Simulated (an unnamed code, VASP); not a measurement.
Two plane-wave programs on Ti2SeS

```
CELL_PARAMETERS angstrom
3.38030 0.00000 0.00000
0.00000 6.38513 0.00000
0.00000 0.00000 6.07929
ATOMIC_POSITIONS crystal
Ti 0.00000 0.24470 0.30031
Ti 0.50000 0.22941 0.69957
Ti 0.00000 0.77059 0.19957
Ti 0.50000 0.75530 0.80031
Se 0.00000 0.46971 0.92194
Se 0.50000 0.53029 0.42194
S 0.50000 0.03064 0.07817
S 0.00000 0.96936 0.57817
```

Alike in both runs: functional PBE; k mesh 3 × 2 × 2; occupations gaussian, width 0.15 eV; collinear spin.

The unnamed code relaxed the structure, and its values are those at the end. VASP's run is a single point on that final structure, the one shown.

|  | VASP | unnamed code |
| --- | --- | --- |
| version | VASP 6.6.1 | unnamed code |
| potentials or method | VASP PAW PBE potentials, release 64 (Ti_sv, Se, S), cutoff 520 eV | scalar-relativistic, plane waves, PAW |
| valence electrons in the cell | 72 | 92 |

|  | VASP | unnamed code | unnamed code less VASP |
| --- | --- | --- | --- |
| gap on the k mesh at the Fermi level (eV) | none | none | - |
| pressure (GPa) | 0.1 | 0.0 | -0.11 |
| rms of the force components (eV/Å) | 0.017 | 0.015 | -0.0012 |
| net moment per atom (μB) | 0.00 | 0.00 | 0.000 |

A gap of «none» marks a metal or a gap that the smearing closes. With one functional, cell and mesh, what is left measures potentials, basis and numerics. VASP's potentials hold 72 valence electrons a cell and the unnamed code's 92, so a difference there can come from the potentials and not from the codes. The unnamed code's warnings: seeded moment not kept.

The k mesh is coarse, so the values compare programs but aren't converged.

Run times:

- unnamed code: 208 s of wall time on 1 thread of an Intel Xeon at 2.5 GHz (Skylake/Cascade Lake), started by `dft run input.yaml --threads 1 --pin off --max-ram 2560MiB --backend cpu --events-out ev --progress --plain --runs-dir out`.

Each run was timed once on a shared host, so it is rough. The unnamed code's time covers its whole relaxation, of 6 steps. The unnamed code was a development build. These times show the scale of the cost.
